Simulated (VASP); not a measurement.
# BaSrTi2O6 (P4/mmm) in VASP: a series of runs

BaSrTi2O6 is run at these levels: PBEsol; tasks: single point.

All numbers are computed with VASP 6.6.1; they aren't measurements. Logs are shortened: lines on timing, memory, paths and dates and some standing lists are left out, and cuts for length are marked.

### Step 1. The cell of the first run

It takes space group P4/mmm (No. 123, tetragonal). The conventional cell has a = 5.562 Å, b = 5.562 Å, c = 3.928 Å, α = 90.00°, β = 90.00°, γ = 90.00°. Within 3.7 Å of Ba (site symmetry 4/mmm) lie 12 O at 2.78 to 2.80 Å and 8 Ti at 3.40 Å. Sr (site symmetry 4/mmm) has 12 O at 2.76 to 2.78 Å and 8 Ti at 3.40 Å within 3.6 Å. Within 2.6 Å of Ti (site symmetry mmm) lie 6 O at 1.96 to 1.97 Å. Within 2.6 Å of O (site symmetry m2m) lie 2 Ti at 1.97 Å. Within 2.6 Å of O (site symmetry mmm) lie 2 Ti at 1.96 Å.

### Step 2. Single point, PBEsol

Contents of INCAR:

```
  PREC = Accurate
  ENCUT = 520
  EDIFF = 1E-6
  ISMEAR = 0
  SIGMA = 0.02
  LREAL = Auto
  LASPH = True
  NELM = 100
  ALGO = Normal
  ISIF = 2
  LWAVE = False
  LCHARG = False
  GGA = PS
  NBANDS = 96
```

Contents of KPOINTS:

```
regular mesh
0
Gamma
  4 4 4
```

Contents of POSCAR:

```
BaSrTi2O6
1.0
   -3.9327098750      3.9327098750      3.9278418308
    3.9327098750     -3.9327098750      3.9278418308
    3.9327098750      3.9327098750     -3.9278418308
Ba Sr Ti O
2 2 4 12
Direct
    0.5000000000      0.5000000000      0.5000000000
    0.0000000000      0.0000000000      0.5000000000
    0.0000000000      0.5000000000      0.0000000000
    0.5000000000      0.0000000000      0.0000000000
    0.0000000000      0.0000000000      0.0000000000
    0.5000000000      0.5000000000      0.0000000000
    0.5000000000      0.0000000000      0.5000000000
    0.0000000000      0.5000000000      0.5000000000
   -0.0036056372      0.2500000000      0.2463943628
    0.4963943628      0.7500000000      0.2463943628
    0.5036056372      0.2500000000      0.7536056372
    0.0036056372      0.7500000000      0.7536056372
    0.2500000000     -0.0036056372      0.2463943628
    0.7500000000      0.4963943628      0.2463943628
    0.7500000000      0.0036056372      0.7536056372
    0.2500000000      0.5036056372      0.7536056372
    0.2500000000      0.2500000000      0.0000000000
    0.7500000000      0.7500000000      0.0000000000
    0.7500000000      0.2500000000      0.5000000000
    0.2500000000      0.7500000000      0.5000000000
```

Potentials or basis: VASP PAW PBE potentials, release 64 (Ba_sv, Sr_sv, Ti_sv, O).

Command:

```
$ cat potpaw_PBE.64/Ba_sv/POTCAR potpaw_PBE.64/Sr_sv/POTCAR potpaw_PBE.64/Ti_sv/POTCAR potpaw_PBE.64/O/POTCAR > POTCAR
$ mpirun -np 1 vasp_std > vasp.out
```

OUTCAR:

```text
PREC = Accurate
   ENCUT = 520
   EDIFF = 1E-6
   ISMEAR = 0
   LREAL = Auto
   LASPH = True
   NELM = 100
   ISIF = 2
   GGA = PS

 ion  position               nearest neighbor table
   1  0.500  0.500  0.500-  18 2.78  19 2.78  20 2.78  17 2.78  14 2.80  16 2.80  12 2.80  15 2.80
                            10 2.80  11 2.80  13 2.80   9 2.80   7 3.40   6 3.40   8 3.40   7 3.40
   2  0.000  0.000  0.500-  17 2.78  19 2.78  20 2.78  18 2.78  13 2.80  15 2.80  11 2.80  16 2.80
                             9 2.80  12 2.80  14 2.80  10 2.80   7 3.40   5 3.40   8 3.40   8 3.40
   3  0.000  0.500  0.000-   9 2.76  10 2.76  11 2.76  12 2.76  13 2.76  14 2.76  15 2.76  16 2.76
                            17 2.78  18 2.78  20 2.78  19 2.78   5 3.40   6 3.40   7 3.40   8 3.40
   4  0.500  0.000  0.000-   9 2.76  10 2.76  11 2.76  12 2.76  13 2.76  14 2.76  15 2.76  16 2.76
                            17 2.78  18 2.78  19 2.78  20 2.78   5 3.40   6 3.40   7 3.40   7 3.40
   5  0.000  0.000  0.000-  17 1.96  18 1.96  13 1.97  15 1.97   9 1.97  12 1.97   3 3.40   4 3.40
                             1 3.40   2 3.40   2 3.40   3 3.40   4 3.40   1 3.40
   6  0.500  0.500  0.000-  17 1.96  18 1.96  14 1.97  16 1.97  10 1.97  11 1.97   3 3.40   4 3.40
                             1 3.40   2 3.40   1 3.40   4 3.40   3 3.40   2 3.40
   7  0.500  0.000  0.500-  19 1.96  20 1.96  13 1.97  15 1.97  10 1.97  11 1.97   3 3.40   4 3.40
                             1 3.40   2 3.40   4 3.40   1 3.40   2 3.40   3 3.40
   8  0.000  0.500  0.500-  19 1.96  20 1.96  14 1.97  16 1.97   9 1.97  12 1.97   3 3.40   4 3.40
                             1 3.40   2 3.40   3 3.40   2 3.40   1 3.40   4 3.40
   9  0.996  0.250  0.246-   5 1.97   8 1.97   3 2.76   4 2.76   1 2.80   2 2.80
  10  0.496  0.750  0.246-   6 1.97   7 1.97   3 2.76   4 2.76   2 2.80   1 2.80
  11  0.504  0.250  0.754-   6 1.97   7 1.97   3 2.76   4 2.76   1 2.80   2 2.80
  12  0.004  0.750  0.754-   5 1.97   8 1.97   3 2.76   4 2.76   2 2.80   1 2.80
  13  0.250  0.996  0.246-   5 1.97   7 1.97   3 2.76   4 2.76   1 2.80   2 2.80
  14  0.750  0.496  0.246-   6 1.97   8 1.97   3 2.76   4 2.76   2 2.80   1 2.80
  15  0.750  0.004  0.754-   5 1.97   7 1.97   3 2.76   4 2.76   2 2.80   1 2.80
  16  0.250  0.504  0.754-   6 1.97   8 1.97   3 2.76   4 2.76   1 2.80   2 2.80
  17  0.250  0.250  0.000-   5 1.96   6 1.96   4 2.78   1 2.78   3 2.78   2 2.78
  18  0.750  0.750  0.000-   5 1.96   6 1.96   4 2.78   2 2.78   3 2.78   1 2.78
  19  0.750  0.250  0.500-   7 1.96   8 1.96   3 2.78   1 2.78   2 2.78   4 2.78
  20  0.250  0.750  0.500-   7 1.96   8 1.96   4 2.78   1 2.78   2 2.78   3 2.78

  LATTYP: Found a body centered tetragonal cell.
 ALAT       =     7.8654197500
 C/A-ratio  =     0.9987621654

  Lattice vectors:

 A1 = (  -3.9327098750,   3.9327098750,   3.9278418308)
 A2 = (   3.9327098750,  -3.9327098750,   3.9278418308)
 A3 = (   3.9327098750,   3.9327098750,  -3.9278418308)

Analysis of symmetry for initial positions (statically):
=====================================================================
 Subroutine PRICEL returns following result:

  LATTYP: Found a simple tetragonal cell.
 ALAT       =     5.5616916421
 C/A-ratio  =     0.7062315000

  Lattice vectors:

 A1 = (   3.9327098750,  -3.9327098750,   0.0000000000)
 A2 = (   3.9327098750,   3.9327098750,   0.0000000000)
 A3 = (   0.0000000000,   0.0000000000,   3.9278418308)

   2 primitive cells build up your supercell.

 Routine SETGRP: Setting up the symmetry group for a
 body centered tetragonal supercell.

 Subroutine GETGRP returns: Found 16 space group operations
 (whereof  8 operations were pure point group operations)
 out of a pool of 16 trial point group operations.

The static configuration has the point symmetry D_2h.
 The point group associated with its full space group is D_4h.

Analysis of symmetry for dynamics (positions and initial velocities):
=====================================================================
 Subroutine PRICEL returns following result:

  LATTYP: Found a simple tetragonal cell.
 ALAT       =     5.5616916421
 C/A-ratio  =     0.7062315000

  Lattice vectors:

 A1 = (   3.9327098750,  -3.9327098750,   0.0000000000)
 A2 = (   3.9327098750,   3.9327098750,   0.0000000000)
 A3 = (   0.0000000000,   0.0000000000,   3.9278418308)

   2 primitive cells build up your supercell.

 Routine SETGRP: Setting up the symmetry group for a
 body centered tetragonal supercell.

 Subroutine GETGRP returns: Found 16 space group operations
 (whereof  8 operations were pure point group operations)
 out of a pool of 16 trial point group operations.

The dynamic configuration has the point symmetry D_2h.
 The point group associated with its full space group is D_4h.

 Subroutine INISYM returns: Found 16 space group operations
 (whereof  8 operations are pure point group operations),
 and found     2 'primitive' translations

----------------------------------------------------------------------------------------

                                     Primitive cell

  volume of cell :     121.4976

  direct lattice vectors                    reciprocal lattice vectors
     3.932709875 -3.932709875  0.000000000     0.127138796 -0.127138796  0.000000000
     3.932709875  3.932709875  0.000000000     0.127138796  0.127138796  0.000000000
     0.000000000  0.000000000  3.927841831     0.000000000  0.000000000  0.254592736

  length of vectors
     5.561691642  5.561691642  3.927841831     0.179801410  0.179801410  0.254592736

  position of ions in fractional coordinates (direct lattice)
     0.000000000  0.500000000  0.500000000
     0.500000000  0.000000000  0.500000000
     0.000000000  0.000000000  0.000000000
     0.500000000  0.500000000  0.000000000
     0.253605637  0.246394363  0.000000000
     0.746394363  0.753605637  0.000000000
     0.746394363  0.246394363  0.000000000
     0.253605637  0.753605637  0.000000000
     0.000000000  0.000000000  0.500000000
     0.500000000  0.500000000  0.500000000

  ion indices of the primitive-cell ions
   primitive index   ion index
                 1           1
                 2           3
                 3           6
                 4           7
                 5          10
                 6          11
                 7          14
                 8          16
                 9          17
                10          19

----------------------------------------------------------------------------------------

 KPOINTS: regular mesh

Automatic generation of k-mesh.
 Grid dimensions read from file:
 generate k-points for:    4    4    4

 Generating k-lattice:

  Cartesian coordinates                     Fractional coordinates (reciprocal lattice)
     0.000000000  0.031784699  0.031824092     0.250000000  0.000000000  0.000000000
     0.031784699  0.000000000  0.031824092     0.000000000  0.250000000  0.000000000
     0.031784699  0.031784699  0.000000000     0.000000000  0.000000000  0.250000000

  Length of vectors
     0.044978216  0.044978216  0.044950353

  Shift w.r.t. Gamma in fractional coordinates (k-lattice)
     0.000000000  0.000000000  0.000000000

 Subroutine IBZKPT returns following result:
 ===========================================

 Found     13 irreducible k-points:

 Following reciprocal coordinates:
            Coordinates               Weight
  0.000000  0.000000  0.000000      1.000000
  0.250000  0.000000 -0.000000      8.000000
  0.500000  0.000000 -0.000000      4.000000
  0.250000  0.250000 -0.000000      8.000000
  0.500000  0.250000 -0.000000     16.000000
 -0.250000  0.250000  0.000000      4.000000
  0.500000  0.500000 -0.000000      2.000000
  0.250000  0.250000  0.250000      2.000000
 -0.250000  0.250000  0.250000      4.000000
  0.500000  0.500000  0.250000      4.000000
 -0.250000  0.500000  0.250000      8.000000
 -0.250000 -0.250000  0.250000      2.000000
  0.500000  0.500000  0.500000      1.000000
   k-points           NKPTS =     13   k-points in BZ     NKDIM =     13   number of bands    NBANDS=     96
   number of dos      NEDOS =    301   number of ions     NIONS =     20
   total plane-waves  NPLWV = 157464
   dimension x,y,z NGX =    54 NGY =   54 NGZ =   54
   dimension x,y,z NGXF=   108 NGYF=  108 NGZF=  108
   ions per type =               2   2   4  12
   NGX,Y,Z   is equivalent  to a cutoff of  13.18, 13.18, 13.18 a.u.
   NGXF,Y,Z  is equivalent  to a cutoff of  26.37, 26.37, 26.37 a.u.
 SYSTEM =  unknown system
   PREC   = accura    normal or accurate (medium, high low for compatibility)
   ISTART =      0    job   : 0-new  1-cont  2-samecut
   ICHARG =      2    charge: 1-file 2-atom 10-const
   ISPIN  =      1    spin polarized calculation?
   LNONCOLLINEAR =      F non collinear calculations
   LSORBIT =      F    spin-orbit coupling
   LASPH  =      T    aspherical Exc in radial PAW
   ENCUT  =  520.0 eV  38.22 Ry    6.18 a.u.  12.66 12.66 12.66*2*pi/ulx,y,z
   NELM   =    100;   NELMIN=  2; NELMDL= -5     # of ELM steps
   EDIFF  = 0.1E-05   stopping-criterion for ELM
   LREAL  =      T    real-space projection
   EDIFFG = 0.1E-04   stopping-criterion for IOM
   NSW    =      0    number of steps for IOM
   IBRION =     -1    ionic relax: 0-MD 1-quasi-New 2-CG
   NFREE  =      0    steps in history (QN), initial steepest desc. (CG)
   ISIF   =      2    stress and relaxation
   ISYM   =      2    0-nonsym 1-usesym 2-fastsym
   POTIM  = 0.5000    time-step for ionic-motion
   TEBEG  =    0.0;   TEEND  =   0.0 temperature during run
   PSTRESS=    0.0 pullay stress
   NELECT =     160.0000    total number of electrons
   NUPDOWN=      -1.0000    fix difference up-down
   EMIN   =  10.00;   EMAX   =-10.00  energy-range for DOS
   EFERMI =   0.00;   METHOD = LEGACY
   ISMEAR =     0;   SIGMA  =   0.02  broadening in eV -4-tet -1-fermi 0-gaus
   EFERMI_NEDOS =   21; number of points for ismear=-14 and -15
   IALGO  =     38    algorithm
   IMIX   =      4    mixing-type and parameters
     AMIX     =   0.40;   BMIX     =  1.00
     AMIX_MAG =   1.60;   BMIX_MAG =  1.00
  volume/ion in A,a.u.               =      12.15        81.99
  Fermi-wavevector in a.u.,A,eV,Ry     =   1.424237  2.691417 27.598747  2.028451
  Thomas-Fermi vector in A             =   2.544749
   LORBIT       =      0    0 simple, 1 ext, 2 COOP (PROOUT), +10 PAW based schemes
   GGA     = PS    functional components
   LHFCALC =     F    Hartree Fock is set to
   AEXX    =    0.0000 exact exchange contribution
   IVDW    =     0    specifies the selected vdW correction
   LEPSILON=     F    determine dielectric tensor
   LRPA    =     F    only Hartree local field effects (RPA)
 non-spin polarized calculation
 Gauss-broadening in eV      SIGMA  =   0.02
  energy-cutoff  :      520.00
  volume of cell :      243.00
 maximum number of plane-waves:      6602
 NGX is ok and might be reduce to    54

 number of electron     160.0000022 magnetization

 Free energy of the ion-electron system (eV)
  ---------------------------------------------------
  ext. energy  EPLUGINS =         0.00000000
  ---------------------------------------------------
  free energy    TOTEN  =      -167.90607738 eV

  energy without entropy =     -167.90607738  energy(sigma->0) =     -167.90607738

 E-fermi :   4.2348     XC(G=0): -11.6210

 val. band max:        3.9950118594   @ k =   0.5000   0.5000   0.5000
 cond. band min:       5.7692219859   @ k =   0.0000   0.0000   0.0000
 fundamental gap:      1.7742101265
 Fermi energy:         4.2347763369

 k-point     1 :       0.0000    0.0000    0.0000
  band No.  band energies     occupation
      1     -52.2212      2.00000
      2     -52.2184      2.00000
      3     -52.2183      2.00000
      4     -52.2183      2.00000
      5     -28.6404      2.00000
      6     -28.6402      2.00000
[... 1224 lines left out ...]
     91       8.2626      0.00000
     92       8.2626      0.00000
 [bands above 92 left out]

------------------------ aborting loop because EDIFF is reached ----------------------------------------

  FORCE on cell =-STRESS in cart. coord.  units (eV):
  Direction    XX          YY          ZZ          XY          YZ          ZX
  --------------------------------------------------------------------------------------
  -------------------------------------------------------------------------------------
  Total        2.1047361      2.1047361      2.0243809      0.0000000      0.0000000      0.0000000
  in kB       13.8774743     13.8774743     13.3476566      0.0000000      0.0000000      0.0000000
  external PRESSURE =      13.7008684 kB  Pullay stress =       0.0000000 kB

 VOLUME and BASIS-vectors are now :
 -----------------------------------------------------------------------------
  energy-cutoff  :      520.00
  volume of cell :      243.00
      direct lattice vectors                 reciprocal lattice vectors
    -3.932709875  3.932709875  3.927841831     0.000000000  0.127138796  0.127296368
     3.932709875 -3.932709875  3.927841831     0.127138796  0.000000000  0.127296368
     3.932709875  3.932709875 -3.927841831     0.127138796  0.127138796  0.000000000

 POSITION                                       TOTAL-FORCE (eV/Angst)
 -----------------------------------------------------------------------------------
      1.96635      1.96635      1.96392         0.000000      0.000000     -0.000000
      1.96635      1.96635     -1.96392         0.000000      0.000000      0.000000
      1.96635     -1.96635      1.96392         0.000000     -0.000000     -0.000000
     -1.96635      1.96635      1.96392         0.000000     -0.000000     -0.000000
      0.00000      0.00000      0.00000         0.000000     -0.000000     -0.000000
      0.00000      0.00000      3.92784         0.000000      0.000000     -0.000000
[... 12 lines left out ...]
      0.00000      3.93271      1.96392         0.000000      0.000000      0.000000
      3.93271      0.00000      1.96392         0.000000     -0.000000      0.000000
 -----------------------------------------------------------------------------------
    total drift:                                0.000000     -0.000000      0.000000

  FREE ENERGIE OF THE ION-ELECTRON SYSTEM (eV)
  ---------------------------------------------------
  free  energy   TOTEN  =      -167.9060773792 eV

  energy  without entropy=     -167.9060773792  energy(sigma->0) =     -167.90607738
```

Wall time 20 min (1 thread of Intel Xeon Platinum 8488C (Sapphire Rapids), shared host); peak memory 0.5 GiB.

Results:

```
Free energy            : -167.9061 eV
Pressure               : 1.4 GPa
Largest force          : 0.049 eV/Å
Band gap on the k mesh : 1.77 eV
```

Forces on the atoms (eV/Å):
```
Ba   0.000  0.000  0.000
Ba   0.000  0.000  0.000
Sr   0.000  0.000  0.000
Sr   0.000  0.000  0.000
Ti   0.000  0.000  0.000
Ti   0.000  0.000  0.000
Ti   0.000  0.000  0.000
Ti   0.000  0.000  0.000
O    0.000 -0.049  0.000
O    0.000 -0.049  0.000
O    0.000  0.049  0.000
O    0.000  0.049  0.000
O   -0.049  0.000  0.000
O   -0.049  0.000  0.000
O    0.049  0.000  0.000
O    0.049  0.000  0.000
O    0.000  0.000  0.000
O    0.000  0.000  0.000
O    0.000  0.000  0.000
O    0.000  0.000  0.000
```

Levels at points of the mesh, in eV from the valence-band top:
```tsv
k point	band 76	band 77	band 78	band 79	band 80	band 81	band 82	band 83	band 84	band 85
(0.00, 0.00, 0.00)	-0.21	-0.21	-0.12	-0.10	-0.07	1.77	1.78	1.78	3.72	3.72
(0.50, 0.00, 0.00)	-0.75	-0.60	-0.60	-0.53	-0.53	2.80	2.80	2.95	2.95	3.21
(0.50, 0.50, 0.00)	-0.75	-0.66	-0.56	-0.51	-0.49	2.77	2.83	2.92	2.98	3.19
(0.50, 0.50, 0.50)	-0.73	-0.73	0.00	0.00	0.00	1.93	1.96	1.98	3.68	3.71
```

Caveat: the PAW data sets were made with another functional, which shifts forces and pressure a little; spin-orbit coupling is left out, which moves the levels of the heavy elements. A k mesh can miss the band edges.

[end of part 1 of 2]
